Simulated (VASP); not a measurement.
# CaF2 (Imm2) in VASP: notebook, part 2 of 2

VASP 6.6.1. The steps go on from the part before.

### 3 Single point, PBEsol

Input file INCAR:

```
PREC = Accurate ; ENCUT = 600
EDIFF = 1E-6 ; ISMEAR = 0
SIGMA = 0.01 ; LREAL = False
LASPH = True ; NELM = 120
ALGO = Normal ; ISIF = 2
LWAVE = False ; LCHARG = False
GGA = PS ; NBANDS = 19
GGA_COMPAT = False
```

Input file KPOINTS:

```
regular mesh
0
Gamma
  5 5 5
```

Input file POSCAR:

```
CaF2
1.0
    0.0000000000      2.7310000000      2.7310000000
    2.7310000000      0.0000000000      2.7310000000
    2.7310000000      2.7310000000      0.0000000000
Ca F
1 2
Direct
    0.0000000000      0.0000000000      0.0000000000
    0.2500000000      0.2500000000      0.2500000000
    0.7518308312      0.7481691688      0.7518308312
```

Potentials or basis: VASP PAW PBE potentials, release 64 (Ca_sv, F).

Command:

```console
cat potpaw_PBE.64/Ca_sv/POTCAR potpaw_PBE.64/F/POTCAR > POTCAR
mpirun -np 1 vasp_std > vasp.out
```

OUTCAR:

```text
PREC = Accurate
   ENCUT = 600
   EDIFF = 1E-6
   ISMEAR = 0
   LREAL = False
   LASPH = True
   NELM = 120
   ISIF = 2
   GGA = PS

 ion  position               nearest neighbor table
   1  0.000  0.000  0.000-   3 2.36   3 2.36   2 2.37   2 2.37   2 2.37   2 2.37   3 2.37   3 2.37

   2  0.250  0.250  0.250-   1 2.37   1 2.37   1 2.37   1 2.37
   3  0.752  0.748  0.752-   1 2.36   1 2.36   1 2.37   1 2.37

  LATTYP: Found a face centered cubic cell.
 ALAT       =     5.4620000000

  Lattice vectors:

[... 700 lines left out ...]
      6     -17.4915      2.00000
[... 11 lines left out ...]
     18      11.8900      0.00000
     19      14.0299      0.00000

 [... further k-points ...]
[... 5 lines left out ...]
  --------------------------------------------------------------------------------------
  -------------------------------------------------------------------------------------
  Total       -0.4232015     -0.4226746     -0.4232015     -0.0000000      0.0000000      0.0224455
  in kB      -16.6441922    -16.6234678    -16.6441922     -0.0000000      0.0000000      0.8827654
  external PRESSURE =     -16.6372841 kB  Pullay stress =       0.0000000 kB

 VOLUME and BASIS-vectors are now :
 -----------------------------------------------------------------------------
  energy-cutoff  :      600.00
  volume of cell :       40.74
      direct lattice vectors                 reciprocal lattice vectors
     0.000000000  2.731000000  2.731000000    -0.183083120  0.183083120  0.183083120
     2.731000000  0.000000000  2.731000000     0.183083120 -0.183083120  0.183083120
     2.731000000  2.731000000  0.000000000     0.183083120  0.183083120 -0.183083120

 POSITION                                       TOTAL-FORCE (eV/Angst)
 -----------------------------------------------------------------------------------
      0.00000      0.00000      0.00000         0.000000      0.020667      0.000000
      1.36550      1.36550      1.36550         0.000000      0.023060      0.000000
      4.09650      4.10650      4.09650        -0.000000     -0.043727     -0.000000
 -----------------------------------------------------------------------------------
    total drift:                               -0.000000      0.000368     -0.000000

  FREE ENERGIE OF THE ION-ELECTRON SYSTEM (eV)
  ---------------------------------------------------
  free  energy   TOTEN  =       -17.9022238372 eV

  energy  without entropy=      -17.9022238372  energy(sigma->0) =      -17.90222384
```

stdout:

```text
POSCAR found type information on POSCAR CaF
 POSCAR found :  2 types and       3 ions
 scaLAPACK will be used
 -----------------------------------------------------------------------------
|                                                                             |
|                                                                             |
|     You enforced a specific xc type in the INCAR file but a different       |
|     I HOPE YOU KNOW WHAT YOU ARE DOING!                                     |
|                                                                             |
 -----------------------------------------------------------------------------

 LDA part: xc-table for (Slater+PW92), standard interpolation
 POSCAR, INCAR and KPOINTS ok, starting setup
 FFT: planning ... GRIDC
 FFT: planning ... GRID_SOFT
 FFT: planning ... GRID
 WAVECAR not read
 entering main loop
```

Run time: 10 s. Hardware: 1 thread of Intel Xeon 6975P-C (Granite Rapids), shared host; peak memory 0.18 GiB.

What came out:

```
Free energy            : -17.9022 eV
Pressure               : -1.7 GPa
Largest force          : 0.044 eV/Å
Band gap on the k mesh : 7.16 eV (least direct gap 7.35 eV)
```

Forces on the atoms (eV/Å):
```
Ca   0.000  0.021  0.000
F    0.000  0.023  0.000
F    0.000 -0.044  0.000
```

Stress tensor (GPa, compression positive):
```
-1.66  0.00  0.09
 0.00 -1.66  0.00
 0.09  0.00 -1.66
```

Caveat: the PAW data sets were made with another functional, which shifts forces and pressure a little; an odd mesh through Γ misses points on the zone boundary, where band edges can lie. PBEsol gaps usually lie below the measured ones, often by a third to a half.

### 4 Single point, PBEsol

Input file INCAR:

```
PREC = Accurate
ENCUT = 600
EDIFF = 1E-6
ISMEAR = 0
SIGMA = 0.01
LREAL = False
LASPH = True
NELM = 120
ALGO = Normal
ISIF = 2
LWAVE = False
LCHARG = False
GGA = PS
NBANDS = 19
GGA_COMPAT = False
```

KPOINTS is that of step 3.

Changes to POSCAR since step 3:

```diff
@@ -10,2 +10,2 @@
     0.2500000000      0.2500000000      0.2500000000
-    0.7518308312      0.7481691688      0.7518308312
+    0.7536616624      0.7463383376      0.7536616624
```

Command:

```console
cat potpaw_PBE.64/Ca_sv/POTCAR potpaw_PBE.64/F/POTCAR > POTCAR
mpirun -np 1 vasp_std > vasp.out
```

Wall time 11 s (1 thread of Intel Xeon 6975P-C (Granite Rapids), shared host); peak memory 0.18 GiB.

The run converged. Its results:

| Item | Value |
| --- | --- |
| Free energy | -17.9016 eV |
| Pressure | -1.7 GPa |
| Largest force | 0.088 eV/Å |
| Band gap on the k mesh | 7.15 eV (least direct gap 7.35 eV) |

Forces on the atoms (eV/Å):
```
Ca   0.000  0.042  0.000
F    0.000  0.046  0.000
F    0.000 -0.088  0.000
```

Stress tensor (GPa, compression positive):
```
-1.66  0.00  0.18
 0.00 -1.65  0.00
 0.18  0.00 -1.66
```

Levels at points of the mesh, in eV from the valence-band top:
```
           k point  band 9  band 10  band 11  band 12  band 13  band 14  band 15  band 16
(0.00, 0.00, 0.00)   -2.07    -0.20    -0.20    -0.20     7.15     9.18     9.18    11.26
```

Caveat: the PAW data sets were made with another functional, which shifts forces and pressure a little; an odd mesh through Γ misses points on the zone boundary, where band edges can lie.
